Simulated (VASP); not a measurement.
Crystal: TiRe.

```xyz
2
Lattice="3.1180 0.0000 0.0000 0.0000 3.1180 0.0000 0.0000 0.0000 3.1180" Properties=species:S:1:pos:R:3 pbc="T T T"
Ti    1.5590    1.5590    1.5590
Re    0.0000    0.0000    0.0000
```

Base run:

| Quantity | Value |
| --- | --- |
| Program | VASP 6.6.1 |
| Functional | LDA |
| Potentials or basis | VASP PAW LDA potentials, release 64 (Ti_sv, Re) |
| Cutoff | 600 eV |
| k mesh | 10 × 10 × 10 |
| Occupations | methfessel-paxton, width 0.1 eV |
| Spin | non-collinear spin, zero start, spin-orbit coupling |
| Starting moments | [[0.0, 0.0, 0.0], [0.0, 0.0, 0.0]] μB |

Its results: pressure -12.2 GPa.

Q: The run is repeated on the same cell with these changes: spin from non-collinear spin, zero start, spin-orbit coupling to no spin polarisation; further incar settings from ALGO = Normal; EDIFF = 1e-06; NBANDS = 31 to ALGO = Normal; EDIFF = 1e-06; NBANDS = 16. What comes out?

A: Pressure -12.6 GPa.

Caveats: the cell stands under tension.

Wall times with 2 atoms in the input: LDA single point, 26 s; LDA single point with spin-orbit coupling, 2.5 min. They ran on one MPI rank of Intel Xeon (Emerald Rapids). The times give a sense of scale, and aren't a controlled comparison. The hosts were shared with other jobs, which can slow a run.
